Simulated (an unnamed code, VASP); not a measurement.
**One calculation of Ge, two programs**

```
Ge
1.0
     4.14900    0.00000    0.00000
    -2.07450    3.59314    0.00000
     0.00000    0.00000   28.00000
Ge
2
Cartesian
  0.0000 2.3954 14.1430
  2.0745 1.1977 13.8570
```

Alike in both runs: task single point; functional LDA; k mesh 12 × 12 × 1; occupations gaussian, width 0.1 eV; no spin polarisation.

|  | VASP | unnamed code |
| --- | --- | --- |
| version | VASP 6.6.1 | unnamed code |
| potentials or method | VASP PAW LDA potentials, release 64 (Ge_d), cutoff 520 eV | scalar-relativistic, plane waves, PAW |
| valence electrons in the cell | 28 | 28 |

```tsv
	VASP	unnamed code	unnamed code less VASP
gap on the k mesh at the Fermi level (eV)	none	none	-
rms of the force components (eV/Å)	0.249	0.253	+0.0037
```

LDA's correlation is that of Perdew and Zunger in VASP and of Perdew and Wang (1992) in the unnamed code. Atom by atom the forces differ by 0.004 eV/Å (rms over components). A gap of «none» marks a metal or a gap that the smearing closes.

Time and hardware:

- unnamed code: 6.6 s of wall time on 1 thread of an Arm Neoverse V2, started by `dft run input.yaml --threads 1 --pin off --max-ram 3072MiB --backend cpu --events-out ev --progress --plain --runs-dir out`.

Each time is that of a single run on a shared host, so it is rough. A run may also have computed things that aren't shown. The unnamed code was a development build.
